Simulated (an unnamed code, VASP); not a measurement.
## Two plane-wave programs on HfC

```
Hf C
1.0
     3.25787    0.00000    0.00000
    -1.62893    2.82140    0.00000
     0.00000    0.00000   26.97017
Hf C
5 5
Direct
  0.33333 0.66667 0.28317
  0.00000 0.00000 0.37890
  0.66667 0.33333 0.47554
  0.33333 0.66667 0.57352
  0.00000 0.00000 0.67278
  0.66667 0.33333 0.32546
  0.33333 0.66667 0.42655
  0.00000 0.00000 0.52549
  0.66667 0.33333 0.62352
  0.33333 0.66667 0.71508
```

Alike in both runs: functional PBEsol; k mesh 12 × 12 × 1; occupations gaussian, width 0.1 eV; no spin polarisation.

The unnamed code relaxed the structure, and its values are those at the end. VASP's run is a single point on that final structure, the one shown.

|  | VASP | unnamed code |
| --- | --- | --- |
| version | VASP 6.6.1 | unnamed code |
| potentials or method | VASP PAW PBE potentials, release 64 (Hf_pv, C) | scalar-relativistic, plane waves, PAW |
| plane-wave cutoff (eV) | 640 | 420 |
| valence electrons in the cell | 70 | 150 |

```csv
,VASP,unnamed code,unnamed code less VASP
gap on the k mesh at the Fermi level (eV),none,none,-
rms of the force components (eV/Å),0.016,0.001,-0.0149
```

VASP's potentials were made for PBE, not for PBEsol. A gap of «none» marks a metal or a gap that the smearing closes. The functional is the same, so the differences come from potentials, cutoffs and numerics. VASP's potentials hold 70 valence electrons a cell and the unnamed code's 150, so a difference there can come from the potentials and not from the codes. The unnamed code's warnings: vacuum density over bound.

Neither program's run includes spin-orbit coupling.
